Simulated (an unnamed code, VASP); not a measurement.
# Two plane-wave programs on Hf4N

```
Hf N
1.0
    -5.14866    0.00009   -0.00061
     0.01704   -0.00061   -5.62064
     0.00010   -6.43936   -0.00066
Hf N
8 2
Direct
  0.75375 0.84134 0.75002
  0.75375 0.84134 0.25002
  0.24627 0.15865 0.74999
  0.24627 0.15865 0.24998
  0.25617 0.67016 0.50003
  0.25617 0.67016 0.00004
  0.74382 0.32984 0.99997
  0.74382 0.32983 0.49996
  0.99999 0.00001 0.00000
  0.00000 0.00001 0.50000
```

Change from the starting cell: cell x2, atoms moved at random (sigma 0.1 Å) and cell strained at random (1.5 %), then relaxed without symmetry.

Alike in both runs: functional PBE; k mesh 4 × 4 × 4; occupations gaussian, width 0.2 eV; no spin polarisation.

The unnamed code relaxed the structure, and its values are those at the end. VASP's run is a single point on that final structure, the one shown.

|  | VASP | unnamed code |
| --- | --- | --- |
| version | VASP 6.6.1 | unnamed code |
| potentials or method | VASP PAW PBE potentials, release 64 (Hf_pv, N) | scalar-relativistic, plane waves, PAW |
| plane-wave cutoff (eV) | 520 | 420 |
| valence electrons in the cell | 90 | 218 |

VASP gave:

```
gap on the k mesh at the Fermi level (eV) : none
pressure (GPa)                            : -0.8
rms of the force components (eV/Å)        : 0.040
```

Q: Which values does the unnamed code return?

A: gap on the k mesh at the Fermi level (eV): none; pressure (GPa): 0.0; rms of the force components (eV/Å): 0.003.

A gap of «none» marks a metal or a gap that the smearing closes. VASP's potentials hold 90 valence electrons a cell and the unnamed code's 218, so a difference there can come from the potentials and not from the codes.

Spin-orbit coupling is off throughout.

Run times:

|  | unnamed code | VASP |
| --- | --- | --- |
| wall time | 191 s | not given |
| run on | 1 thread | 1 core |
| processor | AMD EPYC 9R45 (Zen 5) | Intel Xeon 8259CL |
| launch command | `dft run input.yaml --threads 1 --pin off --max-ram 2560MiB --backend cpu --events-out ev --progress --plain --runs-dir out` | `mpirun -np 1 vasp_std > vasp.out` |

Each time is that of a single run on a shared host, so it is rough. The unnamed code's time covers its whole relaxation, of 6 steps. The unnamed code was a development build.
